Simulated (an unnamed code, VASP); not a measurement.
Two plane-wave programs on KMgAgC6N6

INCAR

```
SYSTEM = KMgAgC6N6
PREC = Accurate
ENCUT = 840
EDIFF = 1E-6
ISMEAR = 0
SIGMA = 0.1
LREAL = Auto
LASPH = .TRUE.
NELM = 120
ALGO = Normal
ISIF = 2
LWAVE = .FALSE.
LCHARG = .FALSE.
GGA = PE
NBANDS = 59
GGA_COMPAT = .FALSE.
```

Contents of KPOINTS:

```
Automatic mesh
0
G
  4 4 4
  0 0 0
```

POSCAR

```
KMgAgC6N6
1.0
    0.0000000000      5.2700000000      5.2700000000
    5.2700000000      0.0000000000      5.2700000000
    5.2700000000      5.2700000000      0.0000000000
K Mg Ag C N
1 1 1 6 6
Direct
    0.7500000000      0.7500000000      0.7500000000
    0.0000000000      0.0000000000      0.0000000000
    0.5000000000      0.5000000000      0.5000000000
    0.8121442100      0.1878557900      0.1878557900
    0.1878557900      0.1878557900      0.8121442100
    0.8121442100      0.1878557900      0.8121442100
    0.1878557900      0.8121442100      0.8121442100
    0.8121442100      0.8121442100      0.1878557900
    0.1878557900      0.8121442100      0.1878557900
    0.7011385200      0.2988614800      0.2988614800
    0.2988614800      0.2988614800      0.7011385200
    0.7011385200      0.2988614800      0.7011385200
    0.2988614800      0.7011385200      0.7011385200
    0.7011385200      0.7011385200      0.2988614800
    0.2988614800      0.7011385200      0.2988614800
```

Input for the unnamed code:

```yaml
crystal:
  lattice:
    - [0.0, 5.27, 5.27]
    - [5.27, 0.0, 5.27]
    - [5.27, 5.27, 0.0]
  atoms:
    - { symbol: K, position: [0.75, 0.75, 0.75] }
    - { symbol: Mg, position: [0.0, 0.0, 0.0] }
    - { symbol: Ag, position: [0.5, 0.5, 0.5] }
    - { symbol: C, position: [0.81214421, 0.18785579, 0.18785579] }
    - { symbol: C, position: [0.18785579, 0.18785579, 0.81214421] }
    - { symbol: C, position: [0.81214421, 0.18785579, 0.81214421] }
    - { symbol: C, position: [0.18785579, 0.81214421, 0.81214421] }
    - { symbol: C, position: [0.81214421, 0.81214421, 0.18785579] }
    - { symbol: C, position: [0.18785579, 0.81214421, 0.18785579] }
    - { symbol: "N", position: [0.70113852, 0.29886148, 0.29886148] }
    - { symbol: "N", position: [0.29886148, 0.29886148, 0.70113852] }
    - { symbol: "N", position: [0.70113852, 0.29886148, 0.70113852] }
    - { symbol: "N", position: [0.29886148, 0.70113852, 0.70113852] }
    - { symbol: "N", position: [0.70113852, 0.70113852, 0.29886148] }
    - { symbol: "N", position: [0.29886148, 0.70113852, 0.29886148] }
basis:
  ecutwfc: 420
kpoints:
  mp_grid: { grid: [4, 4, 4] }
hamiltonian:
  xc: pbe
scf:
  occupations: { method: gaussian, width: 0.1 }
  lower_state_search: "off"
output:
  forces: true
  stress: true
  eigenvalues: true
```

Alike in both runs: task single point; functional PBE; k mesh 4 × 4 × 4; occupations gaussian, width 0.1 eV; no spin polarisation.

```csv
,VASP,unnamed code
version,VASP 6.6.1,unnamed code
potentials or method,"VASP PAW PBE potentials, release 64 (K_sv, Mg_sv, Ag_sv_GW, C, N)","scalar-relativistic, plane waves, PAW"
plane-wave cutoff (eV),840,420
valence electrons in the cell,92,92
```

|  | VASP | unnamed code | unnamed code less VASP |
| --- | --- | --- | --- |
| gap on the k mesh at the Fermi level (eV) | none | none | - |
| pressure (GPa) | 8.9 | 8.5 | -0.36 |
| rms of the force components (eV/Å) | 0.819 | 0.969 | +0.1504 |

Atom by atom the forces differ by 0.194 eV/Å (rms over components). A gap of «none» marks a metal or a gap that the smearing closes. The functional is the same, so the differences come from potentials, cutoffs and numerics.

Noted on VASP's run: the standard files for N, O and F lose accuracy on very short bonds.

Cost of the runs:

|  | unnamed code | VASP |
| --- | --- | --- |
| wall time | 13 s | not given |
| run on | 1 thread | 1 core |
| processor | Intel Xeon Platinum 8375C (Ice Lake) | Intel Xeon Platinum 8259CL (Skylake/Cascade Lake) |
| launch command | `dft run input.yaml --threads 1 --pin off --max-ram 2560MiB --backend cpu --events-out ev --progress --plain --runs-dir out` | `mpirun -np 1 vasp_std > vasp.out` |

Each time is that of a single run on a shared host, so it is rough. A run may also have computed things that aren't shown. The unnamed code was a development build.
